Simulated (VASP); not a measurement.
A run of VASP 6.6.1 is set up as follows.

The input INCAR:

```
SYSTEM = ZrO2
  PREC = Accurate
  ENCUT = 600
  EDIFF = 1E-6
  ISMEAR = -1
  SIGMA = 0.02
  LREAL = .False.
  LASPH = .True.
  NELM = 120
  ALGO = Normal
  ISIF = 2
  LWAVE = .False.
  LCHARG = .True.
  GGA = PS
  LELF = .True.
  LVHAR = .True.
  NBANDS = 60
  GGA_COMPAT = .False.
```

KPOINTS

```
regular mesh
0
Gamma
  4 4 4
  0 0 0
```

The input POSCAR:

```
ZrO2
1.0
    5.2567061615      0.0000000000      0.0000000000
    0.0000000000      5.0500904179      0.0000000000
    0.0000000000      0.0000000000      5.0704975641
Zr O
4 8
Direct
    0.9686426083      0.7327820911      0.7526822153
    0.0313573917      0.2672179089      0.2526822153
    0.4686426083      0.2672179089      0.7526822153
    0.5313573917      0.7327820911      0.2526822153
    0.6328452397      0.9299621916      0.8913297880
    0.3671547603      0.0700378084      0.3913297880
    0.1328452397      0.0700378084      0.8913297880
    0.8671547603      0.9299621916      0.3913297880
    0.7679539324      0.4618159384     -0.0000120034
    0.2320460676      0.5381840616      0.4999879966
    0.2679539324      0.5381840616     -0.0000120034
    0.7320460676      0.4618159384      0.4999879966
```

Potentials or basis: VASP PAW PBE potentials, release 64 (Zr_sv, O).

The run is started by

```console
$ cat potpaw_PBE.64/Zr_sv/POTCAR potpaw_PBE.64/O/POTCAR > POTCAR
$ mpirun -np 1 vasp_std > vasp.out
```

**Question.** Estimate the pressure.

**Answer.** 0.3 GPa.

**Question.** What does it give for the band gap on the k mesh?

**Answer.** 3.86 eV (least direct gap 3.97 eV).

Forces on the atoms (eV/Å):
```
Zr   0.006 -0.012 -0.001
Zr  -0.006  0.012 -0.001
Zr   0.006  0.012 -0.001
Zr  -0.006 -0.012 -0.001
O    0.006 -0.016  0.003
O   -0.006  0.016  0.003
O    0.006  0.016  0.003
O   -0.006 -0.016  0.003
O   -0.010 -0.007 -0.002
O    0.010  0.007 -0.002
O   -0.010  0.007 -0.002
O    0.010 -0.007 -0.002
```

Caveat: the PAW data sets were made with another functional, which shifts forces and pressure a little. As with any semilocal functional, this PBEsol gap is likely too small.

Cost: the PBEsol single point behind this (12 atoms in its input) needed 7.6 min of wall time on one MPI rank of AMD EPYC 9755. The host was shared with other jobs.
